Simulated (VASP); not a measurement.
Here is a VASP 6.6.1 calculation.

The input INCAR:

```
SYSTEM = Be
PREC = Accurate ; ENCUT = 600
EDIFF = 1E-6 ; ISMEAR = -1
SIGMA = 0.05 ; LREAL = .FALSE.
LASPH = .TRUE. ; NELM = 120
ALGO = Normal ; ISIF = 2
LWAVE = .FALSE. ; LCHARG = .FALSE.
GGA = CA ; NBANDS = 9
GGA_COMPAT = .FALSE.
```

The input KPOINTS:

```
regular mesh
0
G
  9 9 5
  0 0 0
```

The input POSCAR:

```
Be
1.0
    2.2853000000      0.0000000000      0.0000000000
   -1.1426500000      1.9791278600      0.0000000000
    0.0000000000      0.0000000000      3.5842000000
Be
2
Direct
    0.3958394939      0.6821056336      0.2518846110
    0.6046813694      0.3235223582      0.7430715003
```

Potentials or basis: VASP PAW LDA potentials, release 64 (Be).

Launch:

```console
$ cat potpaw_LDA.64/Be/POTCAR > POTCAR
$ mpirun -np 1 vasp_std > vasp.out
```

(1) Predict the pressure.

(2) Estimate the largest force.

(3) Predict the band gap on the k mesh.

Results:

(1) -6.8 GPa.

(2) 0.771 eV/Å.

(3) zero (bands 2 and 3 overlap by 1.69 eV).

Caveat: the cell stands under tension.

Run time: the LDA single point behind this (2 atoms in its input) took 23 s of wall time on one MPI rank of AMD EPYC (Zen 4). The host was shared with other jobs, which can slow a run.
